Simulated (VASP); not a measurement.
**Ga2AsP: single point with r2SCAN**

Ga2AsP:

```
P Ga As
1.0
     3.93133    0.00000    0.00000
     0.00000    3.93133    0.00000
     0.00000    0.00000    5.55318
P Ga As
1 2 1
Direct
  0.00000 0.00000 0.00000
  0.00000 0.50000 0.75853
  0.50000 0.00000 0.24147
  0.50000 0.50000 0.50000
```

```yaml
Program: VASP 6.6.1
Task: single point
Functional: r2SCAN
Potentials_or_basis: VASP PAW PBE potentials, release 64 (P, Ga_d, As)
Cutoff: 520 eV
k_mesh: 6 × 6 × 4
Occupations: gaussian, width 0.01 eV
Spin: no spin polarisation
```

```json
{
  "Pressure": "0.0 GPa",
  "Largest force": "0.024 eV/Å",
  "Band gap on the k mesh": "1.55 eV"
}
```

Forces on the atoms (eV/Å):
```
P    0.000  0.000  0.000
Ga   0.000  0.000  0.024
Ga   0.000  0.000 -0.024
As   0.000  0.000  0.000
```

Levels at points of the mesh, in eV from the valence-band top:
| k point | band 15 | band 16 | band 17 | band 18 | band 19 | band 20 | band 21 | band 22 |
| --- | --- | --- | --- | --- | --- | --- | --- | --- |
| (0.00, 0.00, 0.00) | -2.84 | -0.03 | 0.00 | 0.00 | 1.55 | 1.86 | 1.94 | 4.09 |
| (0.50, 0.00, 0.00) | -3.51 | -3.46 | -1.57 | -1.00 | 3.01 | 3.53 | 6.01 | 6.02 |
| (0.50, 0.50, 0.00) | -2.92 | -2.80 | -2.80 | -2.68 | 1.56 | 2.01 | 2.01 | 2.07 |
| (0.00, 0.00, 0.50) | -2.04 | -2.04 | -1.51 | -1.51 | 2.11 | 2.50 | 3.80 | 3.97 |
| (0.50, 0.00, 0.50) | -1.51 | -1.22 | -1.17 | -0.90 | 1.64 | 1.66 | 4.78 | 4.89 |
| (0.50, 0.50, 0.50) | -3.68 | -3.68 | -3.52 | -3.48 | 4.98 | 5.09 | 5.12 | 5.12 |

Wall time 3.6 min on 1 thread of Intel(R) Xeon(R) 6975P-C (Granite Rapids) (shared host), peak memory 0.23 GiB.

Caveat: the PAW data sets were made with another functional, which shifts forces and pressure a little. A k mesh can miss the band edges.
